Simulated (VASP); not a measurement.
Runs of VASP 6.6.1 on MnAl2. The structure is that of space group Fm-3m (No. 225), or close to it. The cells are those of the table. 

```tsv
task	level	U	cell	gap on the mesh (eV)	pressure (GPa)	relaxed volume (Å³/atom)
single point	PBE	-	a = 4.078 Å, angles 60.0°, 3 atoms	none	-0.1	-
relaxation of cell and atoms	PBE	-	relaxed from a = 4.139 Å, angles 60.0°, 3 atoms	none	0.0	15.97
relaxation of cell and atoms	PBE+U	Mn d U = 4.0 eV	relaxed from a = 4.139 Å, angles 60.0°, 3 atoms	none	0.0	16.26
single point	PBE+U	Mn d U = 4.0 eV	a = 4.070 Å, angles 60.0°, 3 atoms	none	(a)	-
```

Alike in all rows: potentials or basis VASP PAW PBE potentials, release 64 (Mn_pv, Al); no spin polarisation; k mesh 5 × 5 × 5; cutoff (eV) 500; smearing gaussian 0.0215 eV.

**Question.** Estimate the missing entries.

**Answer.** (a) 2.4.

Caveats: all runs use coarse meshes; the run has no spin polarisation; U without spin polarisation on a metal has little footing (at least some runs); the U is typed as a test and isn't derived for this compound (at least some runs).

A gap of «none» marks levels without a gap at the run's occupations.

Wall time of the runs with 3 atoms in the input: PBE single point, 17 s; PBE+U single point, 22 s; PBE cell relaxation, 43 s; PBE+U cell relaxation, 43 s. They ran on one MPI rank of Intel Xeon 8259CL. Launch command: `mpirun -np 1 vasp_std > vasp.out`. This isn't a like-for-like benchmark. The hosts were shared, so the times are rough.
